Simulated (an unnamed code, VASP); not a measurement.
ZrO2: VASP beside the unnamed code

```
CELL_PARAMETERS angstrom
5.11355 0.00000 0.00000
0.00000 4.89605 0.00000
0.00000 0.00000 5.56010
ATOMIC_POSITIONS crystal
Zr 0.96952 0.73434 0.75000
Zr 0.03048 0.26566 0.25000
Zr 0.46952 0.26566 0.75000
Zr 0.53048 0.73434 0.25000
O 0.63569 0.93524 0.89566
O 0.36431 0.06476 0.39566
O 0.13569 0.06476 0.89566
O 0.86431 0.93524 0.39566
O 0.77442 0.46561 0.99835
O 0.22558 0.53439 0.49835
O 0.27442 0.53439 0.99835
O 0.72558 0.46561 0.49835
```

Alike in both runs: task single point; functional PBE; k mesh 6 × 6 × 6; occupations tetrahedron; no spin polarisation.

```csv
,VASP,unnamed code
version,VASP 6.6.1,unnamed code
potentials or method,"VASP PAW PBE potentials, release 64 (Zr_sv, O), cutoff 600 eV","scalar-relativistic, plane waves, PAW"
valence electrons in the cell,96,96
```

VASP gave:

```
gap on the k mesh at the Fermi level (eV)                     : 3.39
pressure (GPa)                                                : 1.7
traceless stress, the component that is largest in VASP (GPa) : -21.81
rms of the force components (eV/Å)                            : 0.207
```

Task: Estimate the unnamed code's values.

Result: gap on the k mesh at the Fermi level (eV): 3.40; pressure (GPa): 1.5; traceless stress, the component that is largest in VASP (GPa): -21.75; rms of the force components (eV/Å): 0.200.

Atom by atom the forces differ by 0.017 eV/Å (rms over components). The unnamed code's warnings: band table not solved further, tetrahedron derivatives may miss energy slope.

Time and hardware:

|  | VASP | unnamed code |
| --- | --- | --- |
| wall time | not given | 28 s |
| run on | 1 core | 4 threads |
| processor | Intel Xeon 8259CL | Arm Neoverse N1 |
| launch command | `mpirun -np 1 vasp_std > vasp.out` | `dft run input.yaml --threads 4 --pin off --max-ram 8192MiB --backend cpu --events-out ev --progress --plain --runs-dir out` |

Each run was timed once on a shared host, so it is rough. A time includes anything else that the run computed. The unnamed code was a development build.
